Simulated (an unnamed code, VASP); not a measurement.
# PbS in VASP and in the unnamed code

```
Pb S
1.0
     2.07995   -5.99130    0.00000
     2.07995    5.99130    0.00000
     0.00000    0.00000    4.27932
Pb S
2 2
Direct
  0.13056 0.86944 0.25000
  0.86944 0.13056 0.75000
  0.35480 0.64520 0.25000
  0.64520 0.35480 0.75000
```

Alike in both runs: task relaxation of cell and atoms; functional BLYP; dispersion D4; k mesh 7 × 7 × 6; occupations fermi-dirac, width 0.05 eV; no spin polarisation.

|  | VASP | unnamed code |
| --- | --- | --- |
| version | VASP 6.6.1 | unnamed code |
| potentials or method | VASP PAW PBE potentials, release 64 (Pb_d, S) | unnamed-code PAW |
| plane-wave cutoff (eV) | 600 | 420 |
| valence electrons in the cell | 40 | 40 |

```tsv
	VASP	unnamed code	unnamed code less VASP
gap on the k mesh at the Fermi level, each at its own relaxed structure (eV)	1.39	1.39	+0.003
relaxed volume (Å³/atom)	28.46	28.46	+0.001
relaxed length of the cell vector where the two differ most in proportion (Å)	4.448	4.453	+0.0045
```

VASP's potentials were made for PBE, not for BLYP.

Spin-orbit coupling is off throughout. Noted on the unnamed code's run: odd divisions of the mesh miss points on the zone boundary, where band edges often lie, so the gap on the mesh can be too wide; the plane-wave basis is chosen anew once the cell has moved, so the energies of steps on either side of that aren't comparable.

Time and hardware:

- unnamed code: 93 s of wall time on 2 threads of an Intel Xeon at 2.7 GHz, started by `dft run input.yaml --threads 2 --pin off --max-ram 5632MiB --backend cpu --events-out ev --progress --plain --runs-dir out`.

Each run was timed once on a host shared with other jobs, which can slow it. The unnamed code's time covers its whole relaxation, of 19 steps. The unnamed code was a development build. These times show the scale of the cost.
